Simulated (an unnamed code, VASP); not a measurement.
# One calculation of B4F, two programs

```
B F
1.0
     1.84628   -1.30519    0.00000
     1.84628    1.30519    0.00000
    -0.73646    0.00000    8.28071
B F
4 1
Direct
  0.61306 0.61306 0.82195
  0.19871 0.19871 0.60595
  0.80129 0.80129 0.39405
  0.38694 0.38694 0.17805
  0.00000 0.00000 0.00000
```

Change from the starting cell: species swapped into the AlAu4 type (C2/m, No. 12).

Alike in both runs: task relaxation of cell and atoms; functional PBE; k mesh 8 × 8 × 2; occupations gaussian, width 0.1 eV; no spin polarisation.

|  | VASP | unnamed code |
| --- | --- | --- |
| version | VASP 6.6.1 | unnamed code |
| potentials or method | VASP PAW PBE potentials, release 64 (B_h, F_h) | scalar-relativistic, plane waves, PAW |
| plane-wave cutoff (eV) | 1350 | 420 |
| valence electrons in the cell | 19 | 19 |

The unnamed code gave:

| Quantity | Value |
| --- | --- |
| gap on the k mesh at the Fermi level, each at its own relaxed structure (eV) | none |
| relaxed volume (Å³/atom) | 7.95 |
| relaxed length of the cell vector where the two differ most in proportion (Å) | 7.235 |

Problem. Estimate VASP's values.

Solution. gap on the k mesh at the Fermi level, each at its own relaxed structure (eV): none; relaxed volume (Å³/atom): 7.95; relaxed length of the cell vector where the two differ most in proportion (Å): 7.877.

A gap of «none» marks a metal or a gap that the smearing closes. One of these differences is far larger than is usual between the two programs; its cause wasn't traced.

The k mesh is coarse, so the values compare programs but aren't converged.

Run times:

|  | VASP | unnamed code |
| --- | --- | --- |
| wall time | not given | 56 s |
| run on | 1 core | 1 thread |
| processor | Intel Xeon Platinum 8259CL (Skylake/Cascade Lake) | Arm Neoverse V1 |
| launch command | `mpirun -np 1 vasp_std > vasp.out` | `dft run input.yaml --threads 1 --pin off --max-ram 2048MiB --backend cpu --events-out ev --progress --plain --runs-dir out` |

Each time is that of a single run on a shared host, so it is rough. The unnamed code's time covers its whole relaxation, of 28 steps. The unnamed code was a development build. These times show the scale of the cost.
